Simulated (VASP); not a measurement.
A run of VASP 6.6.1 is set up as follows.

Contents of INCAR:

```
SYSTEM = Be
PREC = Accurate ; ENCUT = 600
EDIFF = 1E-6 ; ISMEAR = 0
SIGMA = 0.15 ; LREAL = .FALSE.
LASPH = .TRUE. ; NELM = 120
ALGO = Normal ; ISIF = 2
LWAVE = .FALSE. ; LCHARG = .FALSE.
GGA = PE ; NBANDS = 9
GGA_COMPAT = .FALSE.
```

Contents of KPOINTS:

```
regular mesh
0
G
  24 24 14
  0 0 0
```

File POSCAR:

```
Be
1.0
    2.3569895345      0.0000000000      0.0000000000
   -1.1784947673      2.0412128133      0.0000000000
    0.0000000000      0.0000000000      3.7809450000
Be
2
Direct
    0.3333333333      0.6666666667      0.2500000000
    0.6666666667      0.3333333333      0.7500000000
```

Potentials or basis: VASP PAW PBE potentials, release 64 (Be).

Command:

```console
$ cat potpaw_PBE.64/Be/POTCAR > POTCAR
$ mpirun -np 1 vasp_std > vasp.out
```

(1) Estimate the pressure.

(2) Estimate the band gap on the k mesh.

Results:

(1) -13.7 GPa.

(2) zero (bands 2 and 3 overlap by 1.81 eV).

Caveat: the cell differs from its parent crystal (strain +0.025 along x and y, +0.050 along z); the stress differs along the axes, from -18 to -11 GPa.

Timing: the PBE single point behind this (2 atoms in its input) took 77 s on one MPI rank of AMD EPYC (Zen 3). The host was shared with other jobs.
